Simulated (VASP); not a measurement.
## GaSe: relaxation of cell and atoms with PBE+D3(BJ)

Crystal: GaSe.

```xyz
8
Lattice="3.7420 0.0000 0.0000 -1.8710 3.2407 0.0000 0.0000 0.0000 15.9190" Properties=species:S:1:pos:R:3 pbc="T T T"
Ga    0.0000    2.1604    2.8177
Ga    1.8710    1.0802   10.7772
Ga    0.0000    2.1604    5.1418
Ga    1.8710    1.0802   13.1013
Se    0.0000    2.1604    9.5514
Se    1.8710    1.0802    1.5919
Se    0.0000    2.1604   14.3271
Se    1.8710    1.0802    6.3676
```

```yaml
Program: VASP 6.6.1
Task: relaxation of cell and atoms
Functional: PBE
Dispersion: D3(BJ)
Potentials_or_basis: VASP PAW PBE potentials, release 64 (Ga_d, Se)
Cutoff: 500 eV
k_mesh: 6 × 6 × 2
Occupations: gaussian, width 0.01 eV
Spin: no spin polarisation
Dipole_correction: no
Further_INCAR_settings: ALGO = Normal; EDIFF = 1e-07; IBRION = 2; EDIFFG = -0.005; NSW = 80; ISIF = 3
```

```yaml
Relaxed_volume: 24.61 Å³/atom
Relaxed_cell: a = 3.775 Å, b = 3.775 Å, c = 15.946 Å, α = 90.00°, β = 90.00°, γ = 120.00°
Space_group_after_relaxing_to_0.1_Å: P6_3/mmc (No. 194)
Energy_gained_by_relaxing: 16.8 meV/atom
Ionic_steps: 17
Pressure_after_relaxing: 0.0 GPa
Largest_force_after_relaxing: 0.004 eV/Å
Band_gap_on_the_k_mesh: 0.81 eV
Dispersion_energy_per_atom: -0.290 eV
```

Forces on the atoms (eV/Å):
```
Ga   0.000  0.000  0.003
Ga   0.000  0.000  0.003
Ga   0.000  0.000 -0.003
Ga   0.000  0.000 -0.003
Se   0.000  0.000 -0.004
Se   0.000  0.000 -0.004
Se   0.000  0.000  0.004
Se   0.000  0.000  0.004
```

The path:
```
step  energy change (eV)  largest force (eV/Å)  pressure (GPa)  volume (Å³)
   1              0.0000                1.2173            1.09       193.04
   2             -0.1073                0.3768            0.33       197.62
   3             -0.1245                0.0120            0.46       196.31
   4             -0.1307                0.0439           -0.16       198.36
   5             -0.1307                0.0467           -0.21       198.54
   6             -0.1326                0.0175           -0.06       198.20
   7             -0.1327                0.0307            0.00       198.09
   8             -0.1327                0.0292            0.00       198.10
   9             -0.1329                0.0261           -0.01       198.05
  10             -0.1333                0.0164           -0.06       197.92
  11             -0.1336                0.0199           -0.14       197.66
  12             -0.1337                0.0151           -0.13       197.55
  13             -0.1339                0.0062           -0.06       197.22
  14             -0.1339                0.0269            0.06       196.56
  15             -0.1339                0.0122            0.00       196.93
  16             -0.1340                0.0101            0.00       196.91
  17             -0.1340                0.0036           -0.01       196.84
```

Final structure:
```
CELL_PARAMETERS angstrom
3.77540 0.00000 0.00000
-1.88770 3.26959 0.00000
0.00000 0.00000 15.94623
ATOMIC_POSITIONS crystal
Ga 0.33333 0.66667 0.17336
Ga 0.66667 0.33333 0.67336
Ga 0.33333 0.66667 0.32664
Ga 0.66667 0.33333 0.82664
Se 0.33333 0.66667 0.59950
Se 0.66667 0.33333 0.09950
Se 0.33333 0.66667 0.90050
Se 0.66667 0.33333 0.40050
```

Levels at points of the mesh, in eV from the valence-band top:
| k point | band 34 | band 35 | band 36 | band 37 | band 38 | band 39 | band 40 | band 41 | band 42 | band 43 |
| --- | --- | --- | --- | --- | --- | --- | --- | --- | --- | --- |
| (0.00, 0.00, 0.00) | -1.35 | -1.35 | -1.22 | -1.22 | 0.00 | 0.81 | 1.83 | 2.08 | 2.21 | 3.87 |
| (0.50, 0.00, 0.00) | -2.60 | -2.47 | -2.38 | -2.28 | -1.85 | 0.99 | 1.23 | 1.78 | 1.81 | 3.59 |
| (0.00, 0.00, 0.50) | -1.26 | -1.26 | -1.26 | -0.91 | -0.91 | 1.48 | 1.48 | 2.13 | 2.13 | 3.91 |
| (0.50, 0.00, 0.50) | -2.54 | -2.45 | -2.45 | -2.17 | -2.17 | 1.34 | 1.34 | 1.55 | 1.55 | 3.46 |

It took 25 min on 1 thread of Oxide Virtual Turin-like Processor (shared host), peak memory 0.32 GiB.

A k mesh can miss the band edges. Expect the measured gap to be larger: semilocal functionals such as PBE lack the derivative discontinuity.
